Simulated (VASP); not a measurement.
# Fe3Ge (Fm-3m) in VASP: single point with PBEsol

Aim: the single point of Fe3Ge with PBEsol.

Everything below comes from runs of VASP 6.6.1. Logs are shortened: lines on timing, memory, paths and dates and some standing lists are left out, and cuts for length are marked.

## 1. The cell of the first run

It takes space group Fm-3m (No. 225, cubic). The conventional cell has a = 5.594 Å, b = 5.594 Å, c = 5.594 Å, α = 90.00°, β = 90.00°, γ = 90.00°. Within 3.2 Å of Fe (site symmetry -43m) lie 10 Fe at 2.42 to 2.80 Å and 4 Ge at 2.42 Å. Within 3.2 Å of Fe (site symmetry m-3m) lie 8 Fe at 2.42 Å and 6 Ge at 2.80 Å. Within 3.2 Å of Ge (site symmetry m-3m) lie 14 Fe at 2.42 to 2.80 Å.

## 2. Single point, PBEsol, collinear spin, ferromagnetic start

File INCAR:

```
ALGO = Normal
EDIFF = 1E-6
ENCUT = 520
GGA = PS
ISIF = 2
ISMEAR = 0
ISPIN = 2
LASPH = True
LCHARG = False
LMAXMIX = 4
LORBIT = 11
LREAL = False
LWAVE = False
MAGMOM = 4 4 4 0
NBANDS = 31
NELM = 150
PREC = Accurate
SIGMA = 0.1
```

File KPOINTS:

```
k-points
0
Gamma
  6 6 6
```

File POSCAR:

```
Fe3Ge
1.0
    0.0000000000      2.7968436767      2.7968436767
    2.7968436767      0.0000000000      2.7968436767
    2.7968436767      2.7968436767      0.0000000000
Fe Ge
3 1
Direct
    0.7500000000      0.7500000000      0.7500000000
    0.2500000000      0.2500000000      0.2500000000
    0.5000000000      0.5000000000      0.5000000000
    0.0000000000      0.0000000000      0.0000000000
```

Potentials or basis: VASP PAW PBE potentials, release 64 (Fe, Ge_d).

Command:

```sh
$ cat potpaw_PBE.64/Fe/POTCAR potpaw_PBE.64/Ge_d/POTCAR > POTCAR
$ mpirun -np 1 vasp_std > vasp.out
```

OUTCAR:

```text
EDIFF = 1E-6
   ENCUT = 520
   GGA = PS
   ISIF = 2
   ISMEAR = 0
   ISPIN = 2
   LASPH = True
   LORBIT = 11
   LREAL = False
   NELM = 150
   PREC = Accurate

 ion  position               nearest neighbor table
   1  0.750  0.750  0.750-   3 2.42   3 2.42   3 2.42   3 2.42   4 2.42   4 2.42   4 2.42   4 2.42
                             2 2.80   2 2.80   2 2.80   2 2.80   2 2.80   2 2.80
   2  0.250  0.250  0.250-   4 2.42   4 2.42   4 2.42   3 2.42   4 2.42   3 2.42   3 2.42   3 2.42
                             1 2.80   1 2.80   1 2.80   1 2.80   1 2.80   1 2.80
   3  0.500  0.500  0.500-   2 2.42   2 2.42   2 2.42   1 2.42   2 2.42   1 2.42   1 2.42   1 2.42
                             4 2.80   4 2.80   4 2.80   4 2.80   4 2.80   4 2.80
   4  0.000  0.000  0.000-   1 2.42   1 2.42   1 2.42   1 2.42   2 2.42   2 2.42   2 2.42   2 2.42
                             3 2.80   3 2.80   3 2.80   3 2.80   3 2.80   3 2.80

  LATTYP: Found a face centered cubic cell.
 ALAT       =     5.5936873534

  Lattice vectors:

 A1 = (   0.0000000000,   2.7968436767,   2.7968436767)
 A2 = (   2.7968436767,   0.0000000000,   2.7968436767)
 A3 = (   2.7968436767,   2.7968436767,   0.0000000000)

Analysis of symmetry for initial positions (statically):
=====================================================================
 Subroutine PRICEL returns:
 Original cell was already a primitive cell.

 Routine SETGRP: Setting up the symmetry group for a
 face centered cubic supercell.

 Subroutine GETGRP returns: Found 48 space group operations
 (whereof 48 operations were pure point group operations)
 out of a pool of 48 trial point group operations.

The static configuration has the point symmetry O_h .

Analysis of symmetry for dynamics (positions and initial velocities):
=====================================================================
 Subroutine PRICEL returns:
 Original cell was already a primitive cell.

 Routine SETGRP: Setting up the symmetry group for a
 face centered cubic supercell.

 Subroutine GETGRP returns: Found 48 space group operations
 (whereof 48 operations were pure point group operations)
 out of a pool of 48 trial point group operations.

The dynamic configuration has the point symmetry O_h .

Analysis of structural, dynamic, and magnetic symmetry:
=====================================================================
 Subroutine PRICEL returns:
 Original cell was already a primitive cell.

 Routine SETGRP: Setting up the symmetry group for a
 face centered cubic supercell.

 Subroutine GETGRP returns: Found 48 space group operations
 (whereof 48 operations were pure point group operations)
 out of a pool of 48 trial point group operations.

The overall configuration has the point symmetry O_h .

 Subroutine INISYM returns: Found 48 space group operations
 (whereof 48 operations are pure point group operations),
 and found     1 'primitive' translations

----------------------------------------------------------------------------------------

                                     Primitive cell

  volume of cell :      43.7557

  direct lattice vectors                    reciprocal lattice vectors
     0.000000000  2.796843677  2.796843677    -0.178772952  0.178772952  0.178772952
     2.796843677  0.000000000  2.796843677     0.178772952 -0.178772952  0.178772952
     2.796843677  2.796843677  0.000000000     0.178772952  0.178772952 -0.178772952

  length of vectors
     3.955334259  3.955334259  3.955334259     0.309643836  0.309643836  0.309643836

  position of ions in fractional coordinates (direct lattice)
     0.750000000  0.750000000  0.750000000
     0.250000000  0.250000000  0.250000000
     0.500000000  0.500000000  0.500000000
     0.000000000  0.000000000  0.000000000

  ion indices of the primitive-cell ions
   primitive index   ion index
                 1           1
                 2           2
                 3           3
                 4           4

[... 21 lines left out ...]
 Subroutine IBZKPT returns following result:
 ===========================================

 Found     16 irreducible k-points:

 Following reciprocal coordinates:
            Coordinates               Weight
  0.000000  0.000000  0.000000      1.000000
  0.166667  0.000000  0.000000      8.000000
  0.333333  0.000000  0.000000      8.000000
  0.500000  0.000000  0.000000      4.000000
  0.166667  0.166667  0.000000      6.000000
  0.333333  0.166667  0.000000     24.000000
[... 8 lines left out ...]
 -0.333333  0.333333  0.166667     24.000000
 -0.333333  0.500000  0.166667     12.000000
   k-points           NKPTS =     16   k-points in BZ     NKDIM =     16   number of bands    NBANDS=     31
   number of dos      NEDOS =    301   number of ions     NIONS =      4
   total plane-waves  NPLWV =  27000
   dimension x,y,z NGX =    30 NGY =   30 NGZ =   30
   dimension x,y,z NGXF=    60 NGYF=   60 NGZF=   60
   ions per type =               3   1
   NGX,Y,Z   is equivalent  to a cutoff of  12.61, 12.61, 12.61 a.u.
   NGXF,Y,Z  is equivalent  to a cutoff of  25.22, 25.22, 25.22 a.u.
 SYSTEM =  unknown system
   PREC   = accura    normal or accurate (medium, high low for compatibility)
   ISTART =      0    job   : 0-new  1-cont  2-samecut
   ICHARG =      2    charge: 1-file 2-atom 10-const
   ISPIN  =      2    spin polarized calculation?
   LNONCOLLINEAR =      F non collinear calculations
   LSORBIT =      F    spin-orbit coupling
   LASPH  =      T    aspherical Exc in radial PAW
   ENCUT  =  520.0 eV  38.22 Ry    6.18 a.u.   7.35  7.35  7.35*2*pi/ulx,y,z
   NELM   =    150;   NELMIN=  2; NELMDL= -5     # of ELM steps
   EDIFF  = 0.1E-05   stopping-criterion for ELM
   LREAL  =      F    real-space projection
   EDIFFG = 0.1E-04   stopping-criterion for IOM
   NSW    =      0    number of steps for IOM
   IBRION =     -1    ionic relax: 0-MD 1-quasi-New 2-CG
   NFREE  =      0    steps in history (QN), initial steepest desc. (CG)
   ISIF   =      2    stress and relaxation
   ISYM   =      2    0-nonsym 1-usesym 2-fastsym
   POTIM  = 0.5000    time-step for ionic-motion
   TEBEG  =    0.0;   TEEND  =   0.0 temperature during run
   PSTRESS=    0.0 pullay stress
   NELECT =      38.0000    total number of electrons
   NUPDOWN=      -1.0000    fix difference up-down
   EMIN   =  10.00;   EMAX   =-10.00  energy-range for DOS
   EFERMI =   0.00;   METHOD = LEGACY
   ISMEAR =     0;   SIGMA  =   0.10  broadening in eV -4-tet -1-fermi 0-gaus
   EFERMI_NEDOS =   21; number of points for ismear=-14 and -15
   IALGO  =     38    algorithm
   IMIX   =      4    mixing-type and parameters
     AMIX     =   0.40;   BMIX     =  1.00
     AMIX_MAG =   1.60;   BMIX_MAG =  1.00
  volume/ion in A,a.u.               =      10.94        73.82
  Fermi-wavevector in a.u.,A,eV,Ry     =   1.561917  2.951594 33.192548  2.439583
  Thomas-Fermi vector in A             =   2.664912
   LORBIT       =     11    0 simple, 1 ext, 2 COOP (PROOUT), +10 PAW based schemes
   GGA     = PS    functional components
   LHFCALC =     F    Hartree Fock is set to
   AEXX    =    0.0000 exact exchange contribution
   IVDW    =     0    specifies the selected vdW correction
   LEPSILON=     F    determine dielectric tensor
   LRPA    =     F    only Hartree local field effects (RPA)
 spin polarized calculation
 Gauss-broadening in eV      SIGMA  =   0.10
  energy-cutoff  :      520.00
  volume of cell :       43.76
 maximum number of plane-waves:      1243
 NGX is ok and might be reduce to    30
   NGX = 15   NGY = 15   NGZ = 15

 number of electron      38.0000000 magnetization      12.0000000

 number of electron      37.9999990 magnetization       5.0785698

 Free energy of the ion-electron system (eV)
  ---------------------------------------------------
  ext. energy  EPLUGINS =         0.00000000
  ---------------------------------------------------
  free energy    TOTEN  =       -32.36041232 eV

  energy without entropy =      -32.34609398  energy(sigma->0) =      -32.35325315

 E-fermi :   8.1750     XC(G=0): -13.7389

 val. band max:        8.1583580275   @ k =  -0.3333   0.5000   0.1667
 cond. band min:       8.2038432416   @ k =  -0.1667   0.1667   0.0000
 fundamental gap:      0.0454852141
 Fermi energy:         8.1749709396

 spin component 1

 k-point     1 :       0.0000    0.0000    0.0000
  band No.  band energies     occupation
      1     -16.3313      1.00000
      2     -16.3313      1.00000
      3     -16.3313      1.00000
      4     -16.3014      1.00000
      5     -16.3014      1.00000
      6      -4.3266      1.00000
[... 533 lines left out ...]
     30      21.7393      0.00000
     31      22.6440      0.00000
 Fermi energy:         8.1749709396

 spin component 2

 k-point     1 :       0.0000    0.0000    0.0000
  band No.  band energies     occupation
      1     -16.3395      1.00000
      2     -16.3395      1.00000
      3     -16.3395      1.00000
      4     -16.3157      1.00000
      5     -16.3157      1.00000
      6      -4.2649      1.00000
[... 533 lines left out ...]
     30      22.0572      0.00000
     31      22.8726      0.00000

------------------------ aborting loop because EDIFF is reached ----------------------------------------

  FORCE on cell =-STRESS in cart. coord.  units (eV):
  Direction    XX          YY          ZZ          XY          YZ          ZX
  --------------------------------------------------------------------------------------
  -------------------------------------------------------------------------------------
  Total        1.4870911      1.4870911      1.4870911     -0.0000000      0.0000000     -0.0000000
  in kB       54.4519673     54.4519673     54.4519673     -0.0000000      0.0000000     -0.0000000
  external PRESSURE =      54.4519673 kB  Pullay stress =       0.0000000 kB

 VOLUME and BASIS-vectors are now :
 -----------------------------------------------------------------------------
  energy-cutoff  :      520.00
  volume of cell :       43.76
      direct lattice vectors                 reciprocal lattice vectors
     0.000000000  2.796843677  2.796843677    -0.178772952  0.178772952  0.178772952
     2.796843677  0.000000000  2.796843677     0.178772952 -0.178772952  0.178772952
     2.796843677  2.796843677  0.000000000     0.178772952  0.178772952 -0.178772952

 POSITION                                       TOTAL-FORCE (eV/Angst)
 -----------------------------------------------------------------------------------
      4.19527      4.19527      4.19527         0.000000      0.000000      0.000000
      1.39842      1.39842      1.39842        -0.000000     -0.000000     -0.000000
      2.79684      2.79684      2.79684         0.000000     -0.000000     -0.000000
      0.00000      0.00000      0.00000         0.000000     -0.000000     -0.000000
 -----------------------------------------------------------------------------------
    total drift:                                0.000000     -0.000000     -0.000000

  FREE ENERGIE OF THE ION-ELECTRON SYSTEM (eV)
  ---------------------------------------------------
  free  energy   TOTEN  =       -32.3604123187 eV

  energy  without entropy=      -32.3460939802  energy(sigma->0) =      -32.35325315

 total charge

# of ion       s       p       d       tot
------------------------------------------
    1        0.441   0.584   6.513   7.538
    2        0.441   0.584   6.513   7.538
    3        0.492   0.580   6.289   7.361
    4        1.069   1.375  10.170  12.614
--------------------------------------------------
tot          2.442   3.122  29.485  35.050

 magnetization (x)

# of ion       s       p       d       tot
------------------------------------------
    1       -0.010  -0.026   1.345   1.310
    2       -0.010  -0.026   1.345   1.310
    3       -0.005  -0.023   2.520   2.492
    4        0.004  -0.057  -0.011  -0.064
--------------------------------------------------
tot         -0.021  -0.131   5.200   5.048
```

Run time: 1.9 min. Hardware: 1 thread of AMD EPYC 7R13, shared host; peak memory 0.17 GiB.

What came out:

| Quantity | Value |
| --- | --- |
| Free energy | -32.3604 eV |
| Pressure | 5.4 GPa |
| Net moment | 5.08 μB per cell |
| Site moments | Fe +1.31, +2.49 (each value once); Ge -0.06 μB |
| Valence electrons inside the program's atomic spheres | Fe 7.54, 7.36 (each value once); Ge 12.61 |

Caveat: the cell stands under pressure; the PAW data sets were made with another functional, which shifts forces and pressure a little.
